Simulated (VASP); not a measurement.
SiC, 20 atoms in the cell. The cell holds a slab with vacuum, 20 atoms: a = 3.077 Å, b = 5.045 Å, c = 25.547 Å, α = 90.00°, β = 90.00°, γ = 90.00°. 

| Property | Result |
| --- | --- |
| Program | VASP 6.6.1 |
| Task | single point |
| Functional | PBEsol |
| Potentials or basis | VASP PAW PBE potentials, release 64 (Si, C) |
| Cutoff | 520 eV |
| k mesh | 5 × 4 × 1 |
| Occupations | gaussian, width 0.03 eV |
| Spin | no spin polarisation |
| Dipole correction | yes |
| Further INCAR settings | ALGO = Normal; EDIFF = 1e-06; NBANDS = 56; NELMDL = -8 |

Potentials or basis: VASP PAW PBE potentials, release 64 (Si, C).

Run with:

```sh
$ cat potpaw_PBE.64/Si/POTCAR potpaw_PBE.64/C/POTCAR > POTCAR
$ mpirun -np 1 vasp_std > vasp.out
```

Hardware: 1 thread of Oxide Virtual Turin-like Processor, on a shared host.

Question: Estimate the wall time of this run.

Answer: Run time: 15 min on 1 thread of Oxide Virtual Turin-like Processor (shared host), peak memory 0.48 GiB. Counts: scf iterations 26, k points 9.
